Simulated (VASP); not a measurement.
Wanted: the native input for a VASP 6.6.1 run.

| Quantity | Value |
| --- | --- |
| Task | single point |
| Functional | LDA |
| Potentials or basis | VASP PAW LDA potentials, release 64 (Ca_sv, Se) |
| Cutoff | 520 eV |
| k mesh | 6 × 6 × 6 |
| Occupations | gaussian, width 0.05 eV |
| Spin | no spin polarisation |
| Dipole correction | no |
| Further INCAR settings | ALGO = Normal; EDIFF = 1e-06; NBANDS = 15 |

The structure of CaSe lies in POSCAR:

```
CaSe
1.0
    0.0000000000      3.3000000000      3.3000000000
    3.3000000000      0.0000000000      3.3000000000
    3.3000000000      3.3000000000      0.0000000000
Ca Se
1 1
Direct
    0.0000000000      0.0000000000      0.0000000000
    0.6187840297      0.7937386568      0.7937386568
```

This cell differs from its parent crystal: all Se atoms moved +0.500 Å, as atom 2 towards its neighbour atom 1 (Ca) at 2.858 Å.

One way to write it, as run:

INCAR

```
  PREC = Accurate
  ENCUT = 520
  EDIFF = 1E-6
  ISMEAR = 0
  SIGMA = 0.05
  LREAL = False
  LASPH = True
  NELM = 60
  ALGO = Normal
  ISIF = 2
  LWAVE = False
  LCHARG = True
  LELF = True
  LVHAR = True
  NBANDS = 15
```

KPOINTS

```
Automatic mesh
0
Gamma
  6 6 6
```

Potentials or basis: VASP PAW LDA potentials, release 64 (Ca_sv, Se).

Run with:

```console
$ cat potpaw_LDA.64/Ca_sv/POTCAR potpaw_LDA.64/Se/POTCAR > POTCAR
$ mpirun -np 1 vasp_std > vasp.out
```

Results of the run:

| Property | Result |
| --- | --- |
| Pressure | 2.0 GPa |
| Largest force | 4.208 eV/Å |
| Band gap on the k mesh | 2.50 eV, indirect (least direct gap 2.82 eV) |

Caveat: the cell differs from its parent crystal (all Se atoms moved +0.500 Å, as atom 2 towards its neighbour atom 1 (Ca) at 2.858 Å); forces of over 1 eV/Å act on the atoms, so gaps and moduli don't describe the material at rest.

Wall time 31 s on 1 thread of Intel Xeon 6975P-C, on a shared host, peak memory 0.19 GiB.
